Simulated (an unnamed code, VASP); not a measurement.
**ZrAl23N24: VASP beside the unnamed code**

```
Zr Al N
1.0
     9.33900    0.00000    0.00000
    -3.11300    5.39187    0.00000
     0.00000    0.00000    9.96200
Zr Al N
1 23 24
Direct
  0.10413 0.34065 0.98086
  0.11141 0.33341 0.50242
  0.11402 0.83393 0.00453
  0.11054 0.83371 0.49860
  0.44556 0.32868 0.00220
  0.44563 0.33414 0.49986
  0.45355 0.84541 0.00033
  0.44731 0.83561 0.49942
  0.77755 0.33512 0.00291
  0.77733 0.33478 0.49857
  0.77060 0.81993 0.00035
  0.77673 0.82982 0.49901
  0.22309 0.16883 0.25320
  0.22540 0.16233 0.74790
  0.22222 0.66681 0.25358
  0.22742 0.67867 0.74322
  0.55506 0.16671 0.25095
  0.55763 0.16970 0.75044
  0.55529 0.66672 0.24980
  0.55493 0.66455 0.75030
  0.88921 0.16789 0.25323
  0.87986 0.15882 0.74260
  0.88954 0.66732 0.25004
  0.88983 0.66631 0.74953
  0.11147 0.33375 0.20167
  0.11059 0.33325 0.69954
  0.11274 0.83592 0.19461
  0.10954 0.83306 0.68745
  0.44442 0.33325 0.19247
  0.44590 0.33375 0.68961
  0.44443 0.83400 0.19127
  0.44948 0.83765 0.68896
  0.77716 0.33294 0.19327
  0.77731 0.33618 0.68787
  0.77801 0.83400 0.19095
  0.77567 0.82648 0.68845
  0.22313 0.16798 0.44457
  0.23228 0.15255 0.93720
  0.22367 0.66767 0.44503
  0.24067 0.70523 0.93134
  0.55566 0.16720 0.44042
  0.56112 0.17514 0.94087
  0.55562 0.66635 0.43973
  0.55065 0.65857 0.94139
  0.88846 0.16546 0.44481
  0.85865 0.13824 0.93094
  0.88915 0.66682 0.43955
  0.89208 0.66760 0.94118
```

Alike in both runs: functional PBE; k mesh 3 × 4 × 2; occupations fermi-dirac, width 0.01 eV; collinear spin.

The unnamed code relaxed the structure, and its values are those at the end. VASP's run is a single point on that final structure, the one shown.

|  | VASP | unnamed code |
| --- | --- | --- |
| version | VASP 6.6.1 | unnamed code |
| potentials or method | VASP PAW PBE potentials, release 64 (Zr_sv, Al, N) | plane-wave PAW, scalar-relativistic |
| plane-wave cutoff (eV) | 520 | 420 |
| valence electrons in the cell | 201 | 201 |

```csv
,VASP,unnamed code,unnamed code less VASP
pressure (GPa),7.4,7.7,+0.24
rms of the force components (eV/Å),0.007,0.006,-0.0010
net moment per atom (μB),0.02,0.02,0.000
size of the moment on the site where the two differ most (μB),0.43,0.21,-0.220
```

Site moments also hang on the region over which each program counts them. The functional is the same, so the differences come from potentials, cutoffs and numerics. The unnamed code's warnings: stress scf threshold loose.

Run times:

|  | VASP | unnamed code |
| --- | --- | --- |
| wall time | not given | 9.4 min |
| run on | 1 MPI rank | 4 threads |
| processor | Intel Xeon 8481C | Intel Xeon Platinum 8488C (Sapphire Rapids) |
| GPUs | 1 NVIDIA H100 GPU | none |
| launch command | `mpirun -np 1 vasp_std > vasp.out` | `dft run input.yaml --threads 4 --pin off --max-ram 10240MiB --backend cpu --events-out ev --progress --plain --runs-dir out` |

Each time is that of a single run on a host shared with other jobs, which can slow it. The unnamed code's time covers its whole relaxation, of 10 steps. The unnamed code was a development build. These times show the scale of the cost.
